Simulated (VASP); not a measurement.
# Al2GaP3 (P4/mmm) in VASP: notebook

Runs on Al2GaP3. Level: PBE. Tasks: single point.

Program: VASP 6.6.1. These are calculated values, not measurements. Logs are shortened: lines on timing, memory, paths and dates and some standing lists are left out, and cuts for length are marked.

## (1) The cell of the first run

The structure is tetragonal, space group P4/mmm (No. 123). The conventional cell has a = 4.703 Å, b = 4.703 Å, c = 7.013 Å, α = 90.00°, β = 90.00°, γ = 90.00°. Al (site symmetry mmm) has 2 Ga at 2.35 Å within 3.1 Å. Ga (site symmetry 4/mmm) has 4 Al at 2.35 Å and 2 P at 2.51 Å within 3.1 Å. Within 2.7 Å of P (site symmetry 4mm) lie 1 P at 2.00 Å and 1 Ga at 2.51 Å. Within 4.9 Å of P (site symmetry 4/mmm) lie 12 P at 3.47 to 4.70 Å and 8 Al at 4.22 Å and 8 Ga at 4.83 Å.

The cell was generated, and may not be a known phase.

## (2) Single point, PBE

File INCAR:

```
SYSTEM = Al2GaP3
ALGO = Normal
EDIFF = 1E-6
ENCUT = 500
GGA = PE
GGA_COMPAT = .False.
ISIF = 2
ISMEAR = 0
LASPH = .True.
LCHARG = .False.
LREAL = .False.
LWAVE = .False.
NBANDS = 26
NELM = 120
PREC = Accurate
SIGMA = 0.2
```

File KPOINTS:

```
k-points
0
Gamma
  4 4 3
  0 0 0
```

File POSCAR:

```
Al2GaP3
1.0
    4.7025005376      0.0000000000      0.0000000000
    0.0000000000      4.7025005376      0.0000000000
    0.0000000000      0.0000000000      7.0131994459
Al Ga P
2 1 3
Direct
    0.0000000000      0.5000000000      0.5000000000
    0.5000000000      0.0000000000      0.5000000000
    0.0000000000      0.0000000000      0.5000000000
    0.0000000000      0.0000000000      0.8572258878
    0.0000000000      0.0000000000      0.1427741122
    0.5000000000      0.5000000000      0.0000000000
```

Potentials or basis: VASP PAW PBE potentials, release 64 (Al, Ga_d, P).

On the command line:

```bash
cat potpaw_PBE.64/Al/POTCAR potpaw_PBE.64/Ga_d/POTCAR potpaw_PBE.64/P/POTCAR > POTCAR
mpirun -np 1 vasp_std > vasp.out
```

OUTCAR:

```text
SYSTEM = Al2GaP3
   EDIFF = 1E-6
   ENCUT = 500
   GGA = PE
   ISIF = 2
   ISMEAR = 0
   LASPH = .True.
   LREAL = .False.
   NELM = 120
   PREC = Accurate

 ion  position               nearest neighbor table
   1  0.000  0.500  0.500-   3 2.35   3 2.35   2 3.33   2 3.33   2 3.33   2 3.33
   2  0.500  0.000  0.500-   3 2.35   3 2.35   1 3.33   1 3.33   1 3.33   1 3.33
   3  0.000  0.000  0.500-   1 2.35   2 2.35   1 2.35   2 2.35   4 2.51   5 2.51
   4  0.000  0.000  0.857-   5 2.00   3 2.51
   5  0.000  0.000  0.143-   4 2.00   3 2.51
   6  0.500  0.500  0.000-

  LATTYP: Found a simple tetragonal cell.
 ALAT       =     4.7025005376
 C/A-ratio  =     1.4913766388

  Lattice vectors:

 A1 = (   4.7025005376,   0.0000000000,   0.0000000000)
 A2 = (   0.0000000000,   4.7025005376,   0.0000000000)
 A3 = (   0.0000000000,   0.0000000000,   7.0131994459)

Analysis of symmetry for initial positions (statically):
=====================================================================
 Subroutine PRICEL returns:
 Original cell was already a primitive cell.

 Routine SETGRP: Setting up the symmetry group for a
 simple tetragonal supercell.

 Subroutine GETGRP returns: Found 16 space group operations
 (whereof 16 operations were pure point group operations)
 out of a pool of 16 trial point group operations.

The static configuration has the point symmetry D_4h.

Analysis of symmetry for dynamics (positions and initial velocities):
=====================================================================
 Subroutine PRICEL returns:
 Original cell was already a primitive cell.

 Routine SETGRP: Setting up the symmetry group for a
 simple tetragonal supercell.

 Subroutine GETGRP returns: Found 16 space group operations
 (whereof 16 operations were pure point group operations)
 out of a pool of 16 trial point group operations.

The dynamic configuration has the point symmetry D_4h.

 Subroutine INISYM returns: Found 16 space group operations
 (whereof 16 operations are pure point group operations),
 and found     1 'primitive' translations

----------------------------------------------------------------------------------------

                                     Primitive cell

  volume of cell :     155.0865

  direct lattice vectors                    reciprocal lattice vectors
     4.702500538  0.000000000  0.000000000     0.212652820  0.000000000  0.000000000
     0.000000000  4.702500538  0.000000000     0.000000000  0.212652820  0.000000000
     0.000000000  0.000000000  7.013199446     0.000000000  0.000000000  0.142588273

  length of vectors
     4.702500538  4.702500538  7.013199446     0.212652820  0.212652820  0.142588273

  position of ions in fractional coordinates (direct lattice)
     0.000000000  0.500000000  0.500000000
     0.500000000  0.000000000  0.500000000
     0.000000000  0.000000000  0.500000000
     0.000000000  0.000000000  0.857225888
     0.000000000  0.000000000  0.142774112
     0.500000000  0.500000000  0.000000000

  ion indices of the primitive-cell ions
   primitive index   ion index
                 1           1
                 2           2
                 3           3
                 4           4
                 5           5
                 6           6

----------------------------------------------------------------------------------------

 KPOINTS: k-points

Automatic generation of k-mesh.
 Grid dimensions read from file:
 generate k-points for:    4    4    3

 Generating k-lattice:

  Cartesian coordinates                     Fractional coordinates (reciprocal lattice)
     0.053163205  0.000000000  0.000000000     0.250000000  0.000000000  0.000000000
     0.000000000  0.053163205  0.000000000     0.000000000  0.250000000  0.000000000
     0.000000000  0.000000000  0.047529424     0.000000000  0.000000000  0.333333333

  Length of vectors
     0.053163205  0.053163205  0.047529424

  Shift w.r.t. Gamma in fractional coordinates (k-lattice)
     0.000000000  0.000000000  0.000000000

 Subroutine IBZKPT returns following result:
 ===========================================

 Found     12 irreducible k-points:

 Following reciprocal coordinates:
            Coordinates               Weight
  0.000000  0.000000  0.000000      1.000000
  0.250000  0.000000  0.000000      4.000000
  0.500000  0.000000  0.000000      2.000000
  0.250000  0.250000  0.000000      4.000000
  0.500000  0.250000  0.000000      4.000000
  0.500000  0.500000  0.000000      1.000000
  0.000000  0.000000  0.333333      2.000000
  0.250000  0.000000  0.333333      8.000000
  0.500000  0.000000  0.333333      4.000000
  0.250000  0.250000  0.333333      8.000000
  0.500000  0.250000  0.333333      8.000000
  0.500000  0.500000  0.333333      2.000000
   k-points           NKPTS =     12   k-points in BZ     NKDIM =     12   number of bands    NBANDS=     26
   number of dos      NEDOS =    301   number of ions     NIONS =      6
   total plane-waves  NPLWV =  69984
   dimension x,y,z NGX =    36 NGY =   36 NGZ =   54
   dimension x,y,z NGXF=    72 NGYF=   72 NGZF=  108
   ions per type =               2   1   3
   NGX,Y,Z   is equivalent  to a cutoff of  12.73, 12.73, 12.80 a.u.
   NGXF,Y,Z  is equivalent  to a cutoff of  25.45, 25.45, 25.60 a.u.
 SYSTEM =  Al2GaP3
   PREC   = accura    normal or accurate (medium, high low for compatibility)
   ISTART =      0    job   : 0-new  1-cont  2-samecut
   ICHARG =      2    charge: 1-file 2-atom 10-const
   ISPIN  =      1    spin polarized calculation?
   LNONCOLLINEAR =      F non collinear calculations
   LSORBIT =      F    spin-orbit coupling
   LASPH  =      T    aspherical Exc in radial PAW
   ENCUT  =  500.0 eV  36.75 Ry    6.06 a.u.   8.57  8.57 12.79*2*pi/ulx,y,z
   NELM   =    120;   NELMIN=  2; NELMDL= -5     # of ELM steps
   EDIFF  = 0.1E-05   stopping-criterion for ELM
   LREAL  =      F    real-space projection
   EDIFFG = 0.1E-04   stopping-criterion for IOM
   NSW    =      0    number of steps for IOM
   IBRION =     -1    ionic relax: 0-MD 1-quasi-New 2-CG
   NFREE  =      0    steps in history (QN), initial steepest desc. (CG)
   ISIF   =      2    stress and relaxation
   ISYM   =      2    0-nonsym 1-usesym 2-fastsym
   POTIM  = 0.5000    time-step for ionic-motion
   TEBEG  =    0.0;   TEEND  =   0.0 temperature during run
   PSTRESS=    0.0 pullay stress
   NELECT =      34.0000    total number of electrons
   NUPDOWN=      -1.0000    fix difference up-down
   EMIN   =  10.00;   EMAX   =-10.00  energy-range for DOS
   EFERMI =   0.00;   METHOD = LEGACY
   ISMEAR =     0;   SIGMA  =   0.20  broadening in eV -4-tet -1-fermi 0-gaus
   EFERMI_NEDOS =   21; number of points for ismear=-14 and -15
   IALGO  =     38    algorithm
   IMIX   =      4    mixing-type and parameters
     AMIX     =   0.40;   BMIX     =  1.00
     AMIX_MAG =   1.60;   BMIX_MAG =  1.00
  volume/ion in A,a.u.               =      25.85       174.43
  Fermi-wavevector in a.u.,A,eV,Ry     =   0.987135  1.865414 13.257997  0.974435
  Thomas-Fermi vector in A             =   2.118567
   LORBIT       =      0    0 simple, 1 ext, 2 COOP (PROOUT), +10 PAW based schemes
   GGA     = PE    functional components
   LHFCALC =     F    Hartree Fock is set to
   AEXX    =    0.0000 exact exchange contribution
   IVDW    =     0    specifies the selected vdW correction
   LEPSILON=     F    determine dielectric tensor
   LRPA    =     F    only Hartree local field effects (RPA)
 non-spin polarized calculation
 Gauss-broadening in eV      SIGMA  =   0.20
  energy-cutoff  :      500.00
  volume of cell :      155.09
 maximum number of plane-waves:      3972
 NGX is ok and might be reduce to    36

 number of electron      33.9999992 magnetization

 Free energy of the ion-electron system (eV)
  ---------------------------------------------------
  ext. energy  EPLUGINS =         0.00000000
  ---------------------------------------------------
  free energy    TOTEN  =       -19.31928877 eV

  energy without entropy =      -19.18654215  energy(sigma->0) =      -19.25291546

 E-fermi :   3.4833     XC(G=0):  -8.6675

 val. band max:        3.4714908435   @ k =   0.0000   0.0000   0.0000
 cond. band min:       3.5194497214   @ k =   0.0000   0.0000   0.0000
 fundamental gap:      0.0479588779
 Fermi energy:         3.4832944995

 k-point     1 :       0.0000    0.0000    0.0000
  band No.  band energies     occupation
      1     -12.2382      2.00000
      2     -12.2311      2.00000
      3     -12.0931      2.00000
      4     -12.0931      2.00000
      5     -12.0802      2.00000
      6      -9.4491      2.00000
[... 18 lines left out ...]
     25       7.7015      0.00000
     26       7.7036      0.00000

 k-point     2 :       0.2500    0.0000    0.0000
  band No.  band energies     occupation
      1     -12.2341      2.00000
      2     -12.2259      2.00000
      3     -12.0939      2.00000
      4     -12.0929      2.00000
      5     -12.0811      2.00000
      6      -9.3615      2.00000
[... 18 lines left out ...]
     25       6.6573      0.00000
     26       7.1731      0.00000

 k-point     3 :       0.5000    0.0000    0.0000
  band No.  band energies     occupation
      1     -12.2329      2.00000
      2     -12.2177      2.00000
      3     -12.0948      2.00000
      4     -12.0928      2.00000
      5     -12.0819      2.00000
      6      -9.2663      2.00000
[... 224 lines left out ...]
 k-point    11 :       0.5000    0.2500    0.3333
  band No.  band energies     occupation
      1     -12.2215      2.00000
      2     -12.2137      2.00000
      3     -12.0948      2.00000
      4     -12.0938      2.00000
      5     -12.0831      2.00000
      6      -9.1603      2.00000
[... 18 lines left out ...]
     25       8.2752      0.00000
     26       8.7845      0.00000

 k-point    12 :       0.5000    0.5000    0.3333
  band No.  band energies     occupation
      1     -12.2151      2.00000
      2     -12.2106      2.00000
      3     -12.0946      2.00000
      4     -12.0946      2.00000
      5     -12.0842      2.00000
      6      -9.1183      2.00000
[... 18 lines left out ...]
     25       8.8798      0.00000
     26       9.1206      0.00000

------------------------ aborting loop because EDIFF is reached ----------------------------------------

  FORCE on cell =-STRESS in cart. coord.  units (eV):
  Direction    XX          YY          ZZ          XY          YZ          ZX
  --------------------------------------------------------------------------------------
  -------------------------------------------------------------------------------------
  Total        0.2515127      0.2515127      0.2186101      0.0000000     -0.0000000      0.0000000
  in kB        2.5983434      2.5983434      2.2584316      0.0000000     -0.0000000      0.0000000
  external PRESSURE =       2.4850395 kB  Pullay stress =       0.0000000 kB

 VOLUME and BASIS-vectors are now :
 -----------------------------------------------------------------------------
  energy-cutoff  :      500.00
  volume of cell :      155.09
      direct lattice vectors                 reciprocal lattice vectors
     4.702500538  0.000000000  0.000000000     0.212652820  0.000000000  0.000000000
     0.000000000  4.702500538  0.000000000     0.000000000  0.212652820  0.000000000
     0.000000000  0.000000000  7.013199446     0.000000000  0.000000000  0.142588273

 POSITION                                       TOTAL-FORCE (eV/Angst)
 -----------------------------------------------------------------------------------
      0.00000      2.35125      3.50660         0.000000      0.000000      0.000000
      2.35125      0.00000      3.50660         0.000000      0.000000      0.000000
      0.00000      0.00000      3.50660         0.000000      0.000000      0.000000
      0.00000      0.00000      6.01190         0.000000     -0.000000      0.053088
      0.00000      0.00000      1.00130        -0.000000     -0.000000     -0.053088
      2.35125      2.35125      0.00000         0.000000      0.000000      0.000000
 -----------------------------------------------------------------------------------
    total drift:                                0.000000      0.000000      0.000000

  FREE ENERGIE OF THE ION-ELECTRON SYSTEM (eV)
  ---------------------------------------------------
  free  energy   TOTEN  =       -19.3192887651 eV

  energy  without entropy=      -19.1865421545  energy(sigma->0) =      -19.25291546
```

Run time: 44 s. Hardware: 1 thread of Intel Xeon 8481C, shared host; peak memory 0.26 GiB.

What came out:

```yaml
Free_energy: -19.3193 eV
Pressure: 0.2 GPa
Largest_force: 0.053 eV/Å
Band_gap_on_the_k_mesh: zero (bands 17 and 18 overlap by 1.09 eV)
```

Forces on the atoms (eV/Å):
```
Al   0.000  0.000  0.000
Al   0.000  0.000  0.000
Ga   0.000  0.000  0.000
P    0.000  0.000  0.053
P    0.000  0.000 -0.053
P    0.000  0.000  0.000
```

## (3) Single point, PBE

This run uses another cell than the first one, of 25.20 Å³/atom.

File INCAR:

```
PREC = Accurate
ENCUT = 500
EDIFF = 1E-6
ISMEAR = 0
SIGMA = 0.2
LREAL = F
LASPH = T
NELM = 120
ALGO = Normal
ISIF = 2
LWAVE = F
LCHARG = F
GGA = PE
NBANDS = 26
GGA_COMPAT = F
```

File KPOINTS:

```
Automatic mesh
0
Gamma
  4 4 2
```

File POSCAR:

```
Al2GaP3
1.0
    4.4600060794      0.0000000000      0.0000000000
    0.0000000000      4.4600060794      0.0000000000
    0.0000000000      0.0000000000      7.6016573690
Al Ga P
2 1 3
Direct
    0.0000000000      0.0000000000      0.8345147121
    0.0000000000      0.0000000000      0.1654852879
    0.0000000000      0.0000000000      0.5000000000
    0.0000000000      0.5000000000      0.5000000000
    0.5000000000      0.0000000000      0.5000000000
    0.5000000000      0.5000000000      0.0000000000
```

Potentials or basis: VASP PAW PBE potentials, release 64 (Al, Ga_d, P).

On the command line:

```bash
cat potpaw_PBE.64/Al/POTCAR potpaw_PBE.64/Ga_d/POTCAR potpaw_PBE.64/P/POTCAR > POTCAR
mpirun -np 1 vasp_std > vasp.out
```

It took 20 s on 1 thread of Intel Xeon 8481C, shared host; peak memory 0.26 GiB.

It converged, with:

```
Free energy            : -19.6268 eV
Pressure               : 0.5 GPa
Largest force          : 0.035 eV/Å
Band gap on the k mesh : zero (bands 17 and 18 overlap by 0.72 eV)
```

Forces on the atoms (eV/Å):
```
Al   0.000  0.000 -0.035
Al   0.000  0.000  0.035
Ga   0.000  0.000  0.000
P    0.000  0.000  0.000
P    0.000  0.000  0.000
P    0.000  0.000  0.000
```

Stress tensor (GPa, compression positive):
```
0.69 0.00 0.00
0.00 0.69 0.00
0.00 0.00 0.05
```

Levels at points of the mesh, in eV from the Fermi level:
```csv
k point,band 13,band 14,band 15,band 16,band 17,band 18,band 19,band 20,band 21,band 22
"(0.00, 0.00, 0.00)",-1.77,-0.80,-0.80,-0.58,0.09,1.07,1.07,1.29,1.85,2.96
"(0.50, 0.00, 0.00)",-2.35,-0.88,-0.65,0.03,0.22,0.77,0.80,1.13,1.87,2.10
"(0.50, 0.50, 0.00)",-2.39,-2.39,-1.69,-1.69,-0.35,1.65,2.30,2.98,3.40,3.90
"(0.00, 0.00, 0.50)",-2.88,-1.60,-0.89,-0.89,0.04,1.06,1.06,1.82,2.53,3.53
"(0.50, 0.00, 0.50)",-1.84,-1.24,-1.13,-0.83,-0.35,-0.06,0.54,1.74,2.00,2.07
"(0.50, 0.50, 0.50)",-2.83,-1.68,-0.76,-0.76,-0.68,-0.08,1.65,2.11,2.11,2.98
```

Caveat: the k points lie up to 0.41 Å⁻¹ apart, too coarse for converged energies and pressures of a metal; semilocal functionals underestimate gaps, and a narrow one can read as zero.

The gap in the log of VASP goes by the Fermi energy; the results here count the filled bands.